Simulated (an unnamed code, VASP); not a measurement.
Al24H2O37 in VASP and in the unnamed code

```
CELL_PARAMETERS angstrom
9.51800 0.00000 0.00000
-4.75900 8.24283 0.00000
0.00000 0.00000 21.50635
ATOMIC_POSITIONS crystal
Al 0.00000 0.00000 0.21692
Al 0.33503 0.16864 0.30461
Al 0.99977 0.99976 0.35905
Al 0.33333 0.16667 0.11625
Al 0.16667 0.33333 0.19418
Al 0.16920 0.33435 0.31681
Al 0.00000 0.50000 0.21692
Al 0.33475 0.66528 0.30452
Al 0.00003 0.49937 0.35810
Al 0.33333 0.66667 0.11625
Al 0.16667 0.83333 0.19418
Al 0.16666 0.83317 0.31770
Al 0.50000 0.00000 0.21692
Al 0.83312 0.16666 0.30579
Al 0.50059 0.00021 0.35912
Al 0.83333 0.16667 0.11625
Al 0.66667 0.33333 0.19418
Al 0.66508 0.33446 0.31741
Al 0.50000 0.50000 0.21692
Al 0.83069 0.66566 0.30528
Al 0.50003 0.49997 0.37667
Al 0.83333 0.66667 0.11625
Al 0.66667 0.83333 0.19418
Al 0.66630 0.83145 0.31677
O 0.15312 0.00000 0.15521
O 0.00000 0.15312 0.15521
O 0.34688 0.34688 0.15521
O 0.49470 0.17545 0.35899
O 0.32775 0.32142 0.35715
O 0.18098 0.00577 0.35868
O 0.01066 0.33616 0.25927
O 0.16459 0.17587 0.25814
O 0.32091 0.48782 0.25686
O 0.15312 0.50000 0.15521
O 0.00000 0.65312 0.15521
O 0.34688 0.84688 0.15521
O 0.49526 0.67303 0.35711
O 0.32523 0.81868 0.35890
O 0.18181 0.50452 0.36033
O 0.01142 0.83538 0.25851
O 0.16448 0.67487 0.25893
O 0.32407 0.98818 0.25853
O 0.65312 0.00000 0.15521
O 0.50000 0.15312 0.15521
O 0.84688 0.34688 0.15521
O 0.99702 0.17679 0.35916
O 0.82343 0.31945 0.35887
O 0.68049 0.00352 0.35889
O 0.51242 0.33349 0.25682
O 0.66463 0.17499 0.25872
O 0.82429 0.48904 0.25866
O 0.65312 0.50000 0.15521
O 0.50000 0.65312 0.15521
O 0.84688 0.84688 0.15521
O 0.99434 0.67480 0.35867
O 0.82405 0.81906 0.35897
O 0.67733 0.50499 0.35871
O 0.51126 0.83544 0.25814
O 0.66678 0.67880 0.25679
O 0.82530 0.99002 0.25875
O 0.42401 0.50097 0.46196
H 0.39120 0.58175 0.45230
H 0.32241 0.39675 0.46081
```

Alike in both runs: task single point; functional PBEsol; k mesh 1 × 1 × 1; occupations gaussian, width 0.03 eV; no spin polarisation.

|  | VASP | unnamed code |
| --- | --- | --- |
| version | VASP 6.6.1 | unnamed code |
| potentials or method | VASP PAW PBE potentials, release 64 (Al, O, H) | scalar-relativistic, plane waves, PAW |
| plane-wave cutoff (eV) | 520 | 420 |
| valence electrons in the cell | 296 | 296 |

```tsv
	VASP	unnamed code	unnamed code less VASP
rms of the force components (eV/Å)	1.186	1.191	+0.0051
```

VASP's potentials were made for PBE, not for PBEsol.

Cost of the runs:

|  | VASP | unnamed code |
| --- | --- | --- |
| wall time | not given | 1.9 s |
| run on | 1 core | 4 threads |
| processor | virtual AMD Turin | AMD EPYC 7R13 (Zen 3) |
| GPUs | none | 1 NVIDIA H100 GPU |
| launch command | `mpirun -np 1 vasp_gam > vasp.out` | not recorded |

Each time is that of a single run on a host shared with other jobs, which can slow it. A run may also have computed things that aren't shown. The unnamed code was a development build.
